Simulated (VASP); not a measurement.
Wanted: the native input for a VASP 6.6.1 run.

```
Task                   : single point
Functional             : PBE
Potentials or basis    : VASP PAW PBE potentials, release 64 (P, C)
Cutoff                 : 600 eV
k mesh                 : 8 × 8 × 8
Occupations            : gaussian, width 0.1 eV
Spin                   : collinear spin
Starting moments       : [0.0, 1.0] μB
Dipole correction      : no
Further INCAR settings : ALGO = Normal; EDIFF = 1e-06; NBANDS = 16
```

The structure of PC lies in POSCAR:

```
PC
1.0
    0.0000000000      2.0800147079      2.0800147079
    2.0800147079      0.0000000000      2.0800147079
    2.0800147079      2.0800147079      0.0000000000
P C
1 1
Direct
    0.0000000000      0.0000000000      0.0000000000
    0.5000000000      0.5000000000      0.5000000000
```

The cell was generated, and may not be a known phase.

These files were run (other wordings do the same):

INCAR

```
SYSTEM = PC
  PREC = Accurate
  ENCUT = 600
  EDIFF = 1E-6
  ISMEAR = 0
  SIGMA = 0.1
  LREAL = .False.
  LASPH = .True.
  NELM = 200
  ALGO = Normal
  ISIF = 2
  LWAVE = .False.
  LCHARG = .False.
  ISPIN = 2
  MAGMOM = 0 1
  LORBIT = 11
  GGA = PE
  NBANDS = 16
  GGA_COMPAT = .False.
```

KPOINTS

```
Automatic mesh
0
Gamma
  8 8 8
  0 0 0
```

Potentials or basis: VASP PAW PBE potentials, release 64 (P, C).

Launch:

```sh
$ cat potpaw_PBE.64/P/POTCAR potpaw_PBE.64/C/POTCAR > POTCAR
$ mpirun -np 1 vasp_std > vasp.out
```

Results of the run:

* Pressure: 0.7 GPa
* Net moment: 0.00 μB per cell
* Valence electrons inside the program's atomic spheres: P 2.32; C 2.35

Wall time 28 s on 1 thread of Intel Xeon 8481C, with other jobs on the host, peak memory 0.15 GiB.
